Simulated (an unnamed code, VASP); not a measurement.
Two plane-wave programs on GaSb

```
Ga Sb
1.0
     0.00000    3.10687    3.10687
     3.10687    0.00000    3.10687
     3.10687    3.10687    0.00000
Ga Sb
1 1
Cartesian
  0.0000 0.0000 0.0000
  1.5534 1.5534 1.5534
```

Alike in both runs: functional PBE; k mesh 16 × 16 × 16; occupations gaussian, width 0.1 eV; no spin polarisation.

The unnamed code relaxed the structure, and its values are those at the end. VASP's run is a single point on that final structure, the one shown.

|  | VASP | unnamed code |
| --- | --- | --- |
| version | VASP 6.6.1 | unnamed code |
| potentials or method | VASP PAW PBE potentials, release 64 (Ga_d, Sb) | scalar-relativistic, plane waves, PAW |
| plane-wave cutoff (eV) | 520 | 420 |
| valence electrons in the cell | 18 | 28 |

```tsv
	VASP	unnamed code	unnamed code less VASP
gap on the k mesh at the Fermi level (eV)	none	none	-
pressure (GPa)	0.1	0.0	-0.07
```

A gap of «none» marks a metal or a gap that the smearing closes. With one functional, cell and mesh, what is left measures potentials, basis and numerics. VASP's potentials hold 18 valence electrons a cell and the unnamed code's 28, so a difference there can come from the potentials and not from the codes.

Neither program's run includes spin-orbit coupling.

Time and hardware:

|  | unnamed code | VASP |
| --- | --- | --- |
| wall time | 172 s | not given |
| run on | 1 thread | 1 core |
| processor | Intel Xeon at 2.7 GHz | Intel Xeon 6975P-C (Granite Rapids) |
| launch command | `dft run input.yaml --threads 1 --pin off --max-ram 2560MiB --backend cpu --events-out ev --progress --plain --runs-dir out` | `mpirun -np 1 vasp_std > vasp.out` |

Each time is that of a single run on a host shared with other jobs, which can slow it. The unnamed code's time covers its whole relaxation, of 6 steps. The unnamed code was a development build. These times show the scale of the cost.
